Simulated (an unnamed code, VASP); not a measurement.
**One calculation of HfB, two programs**

```xyz
2
Lattice="0.0000 2.4169 2.4169 2.3323 0.0000 2.4169 2.3323 2.4169 0.0000" Properties=species:S:1:pos:R:3 pbc="T T T"
Hf    2.3392    2.4169    2.4169
B    -0.1139    0.0000    0.0000
```

Change from the starting cell: mode 4 frozen in at -0.118 Å, normal strain along x -0.0350.

Alike in both runs: task single point; functional PBE; k mesh 16 × 16 × 16; occupations gaussian, width 0.15 eV; no spin polarisation.

```csv
,VASP,unnamed code
version,VASP 6.6.1,unnamed code
potentials or method,"VASP PAW PBE potentials, release 64 (Hf_pv, B)","scalar-relativistic, plane waves, PAW"
plane-wave cutoff (eV),520,520
valence electrons in the cell,13,29
```

|  | VASP | unnamed code | unnamed code less VASP |
| --- | --- | --- | --- |
| gap on the k mesh at the Fermi level (eV) | none | none | - |
| pressure (GPa) | 8.2 | 7.9 | -0.30 |
| traceless stress, the component that is largest in VASP (GPa) | 11.91 | 11.74 | -0.173 |
| rms of the force components (eV/Å) | 0.825 | 0.822 | -0.0030 |

Atom by atom the forces differ by 0.003 eV/Å (rms over components). A gap of «none» marks a metal or a gap that the smearing closes. The functional is the same, so the differences come from potentials, cutoffs and numerics. VASP's potentials hold 13 valence electrons a cell and the unnamed code's 29, so a difference there can come from the potentials and not from the codes.

Spin-orbit coupling is off throughout.

Run times:

|  | VASP | unnamed code |
| --- | --- | --- |
| wall time | not given | 24 s |
| run on | 1 core | 1 thread |
| processor | Intel Xeon 6975P-C (Granite Rapids) | Arm Neoverse V1 |
| launch command | `mpirun -np 1 vasp_std > vasp.out` | `dft run input.yaml --threads 1 --pin off --max-ram 2048MiB --backend cpu --events-out ev --progress --plain --runs-dir out` |

Each run was timed once on a host shared with other jobs, which can slow it. A run may also have computed things that aren't shown. The unnamed code was a development build. These times show the scale of the cost.
